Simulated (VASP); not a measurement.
The system is LaHg2.

```xyz
3
Lattice="4.9765 0.0000 0.0000 -2.4882 4.3098 0.0000 0.0000 0.0000 3.6621" Properties=species:S:1:pos:R:3 pbc="T T T"
La    0.0000    0.0000    0.0000
Hg    0.0000    2.8732    1.6480
Hg    2.4882    1.4366    2.0142
```

| Item | Value |
| --- | --- |
| Program | VASP 6.6.1 |
| Task | relaxation of cell and atoms |
| Functional | PBEsol |
| Potentials or basis | VASP PAW PBE potentials, release 64 (La, Hg) |
| Cutoff | 600 eV |
| k mesh | 9 × 9 × 8 |
| Occupations | gaussian, width 0.05 eV |
| Spin | no spin polarisation |

At the start: pressure -1.1 GPa; volume 26.18 Å³/atom.

Q: How do energy, volume and symmetry change on relaxing?

A: Over 27 steps the energy falls by 23.8 meV/atom and the volume is 25.26 Å³/atom (-3.5 %); space group P-3m1 (No. 164, to 0.1 Å) before, P6/mmm (No. 191, to 0.1 Å).

Step by step:
```tsv
step	energy change (eV)	largest force (eV/Å)	pressure (GPa)	volume (Å³)
1	0.0000	0.2694	-1.09	78.54
2	-0.0168	0.2568	0.40	76.53
3	-0.0184	0.2514	0.96	75.80
4	-0.0310	0.2311	0.71	75.71
5	-0.0527	0.1669	0.06	75.36
6	-0.0535	0.1455	-0.05	75.24
7	-0.0535	0.1516	-0.02	75.27
8	-0.0576	0.1296	0.07	75.20
9	-0.0661	0.0704	0.35	75.01
10	-0.0665	0.0495	1.00	74.62
11	-0.0691	0.0119	0.68	74.81
12	-0.0703	0.0153	-0.39	76.05
13	-0.0709	0.0052	-0.01	75.60
14	-0.0709	0.0083	-0.02	75.62
15	-0.0711	0.0077	-0.01	75.67
16	-0.0713	0.0092	0.01	75.76
17	-0.0713	0.0102	0.01	75.76
18	-0.0713	0.0104	0.02	75.78
19	-0.0713	0.0081	0.02	75.77
20	-0.0713	0.0080	0.02	75.77
21	-0.0713	0.0063	-0.01	75.82
22	-0.0713	0.0054	-0.03	75.85
23	-0.0713	0.0104	-0.06	75.83
24	-0.0713	0.0117	-0.06	75.82
25	-0.0713	0.0104	-0.05	75.82
26	-0.0713	0.0063	-0.01	75.79
27	-0.0713	0.0049	-0.02	75.77
```

Final structure:
```cif
data_structure
_symmetry_space_group_name_H-M 'P 1'
_symmetry_Int_Tables_number 1
_cell_length_a 5.0057
_cell_length_b 5.0057
_cell_length_c 3.4919
_cell_angle_alpha 90.000
_cell_angle_beta 90.000
_cell_angle_gamma 120.000
_cell_volume 75.77
loop_
_atom_site_label
_atom_site_type_symbol
_atom_site_fract_x
_atom_site_fract_y
_atom_site_fract_z
_atom_site_occupancy
La1 La 0.00000 0.00000 0.00000 1
Hg1 Hg 0.33333 0.66667 0.50139 1
Hg2 Hg 0.66667 0.33333 0.49861 1
```

Caveat: the PAW data sets were made with another functional, which shifts forces and pressure a little.

Time and hardware: the PBEsol cell relaxation behind this (3 atoms in its input) took 76 min (wall time) on one MPI rank of Intel Xeon Platinum 8375C (Ice Lake). Command: `mpirun -np 1 vasp_std > vasp.out`. The host was shared, so the time is rough.
